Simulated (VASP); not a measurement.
A run of VASP 6.6.1 is set up as follows.

File INCAR:

```
PREC     = Accurate       # precision mode
ENCUT    = 520            # plane-wave cutoff, eV
EDIFF    = 1E-6           # SCF threshold, eV
ISMEAR   = 0              # smearing method
SIGMA    = 0.05           # smearing width, eV
LREAL    = F              # projectors in reciprocal space
LASPH    = T              # aspherical terms in the spheres
NELM     = 120            # most SCF steps
ALGO     = Normal         # electronic algorithm
ISIF     = 2              # what is computed and relaxed
LWAVE    = F              # write WAVECAR
LCHARG   = F              # write CHGCAR
LDIPOL   = T            
IDIPOL   = 3            
DIPOL    = 0.5 0.5 0.395
GGA      = PE             # functional
IVDW     = 12             # dispersion correction
NBANDS   = 50             # bands
GGA_COMPAT= F            
NELMDL   = -8
```

Contents of KPOINTS:

```
regular mesh
0
Gamma
  7 7 1
```

POSCAR

```
SnO
1.0
    3.8201528543      0.0002954551      0.0000000000
   -0.0003145191      3.8201528528      0.0000000000
    0.0000000000      0.0000000000     22.2260743460
Sn O
4 4
Direct
    0.9999452911      0.9999452911      0.2024649036
    0.4999452911      0.4999452911      0.3087831466
    0.9999452911      0.9999452911      0.4820031197
    1.4999452911      1.4999452911      0.5883213627
    0.9999461074      0.4999461074      0.2556240251
    0.4999461074      0.9999461074      0.2556240251
    0.9999444748      1.4999444748      0.5351622412
    1.4999444748      0.9999444748      0.5351622412
```

Potentials or basis: VASP PAW PBE potentials, release 64 (Sn_d, O).

Run with:

```bash
$ cat potpaw_PBE.64/Sn_d/POTCAR potpaw_PBE.64/O/POTCAR > POTCAR
$ mpirun -np 1 vasp_std > vasp.out
```

Question: What does it give for the band gap on the k mesh?

Answer: 2.49 eV (least direct gap 2.53 eV).

Question: What does it give for the largest force?

Answer: 0.200 eV/Å.

Question: What does it give for the dispersion energy per atom?

Answer: -0.159 eV.

Forces in eV/Å, atoms in the order of the input:
```
Sn   0.000  0.000 -0.071
Sn   0.000  0.000  0.200
Sn   0.000  0.000 -0.200
Sn   0.000  0.000  0.071
O    0.000  0.000  0.019
O    0.000  0.000  0.019
O    0.000  0.000 -0.019
O    0.000  0.000 -0.019
```

Caveat: the cell differs from its parent crystal (layers slid over each other); spin-orbit coupling is left out, which moves the levels of the heavy elements.

Run time: the PBE+D3(BJ) single point behind this (8 atoms in its input) took 8.3 min (wall time) on one MPI rank of virtual AMD Turin. The host was shared with other jobs.
